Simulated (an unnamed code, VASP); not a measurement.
PdSO in VASP and in the unnamed code

```
Pd O S
1.0
     3.89639    0.00000    0.00000
    -1.94819    3.37437    0.00000
     0.00000    0.00000   32.00000
Pd O S
1 1 1
Direct
  0.00000 0.00000 0.49684
  0.33333 0.66667 0.52693
  0.33333 0.66667 0.47622
```

Alike in both runs: task single point; functional r2SCAN; k mesh 12 × 12 × 1; occupations gaussian, width 0.1 eV; no spin polarisation.

```csv
,VASP,unnamed code
version,VASP 6.6.1,unnamed code
potentials or method,"VASP PAW PBE potentials, release 64 (Pd, O, S)","scalar-relativistic, plane waves, PAW"
plane-wave cutoff (eV),580,500
valence electrons in the cell,22,30
```

|  | VASP | unnamed code | unnamed code less VASP |
| --- | --- | --- | --- |
| gap on the k mesh at the Fermi level (eV) | none | none | - |
| rms of the force components (eV/Å) | 0.265 | 0.291 | +0.0263 |
| work function, face that differs most (eV) | 5.20 | 5.18 | -0.023 |

VASP's potentials were made for PBE, not for r2SCAN. Atom by atom the forces differ by 0.027 eV/Å (rms over components). A gap of «none» marks a metal or a gap that the smearing closes. VASP's potentials hold 22 valence electrons a cell and the unnamed code's 30, so a difference there can come from the potentials and not from the codes.
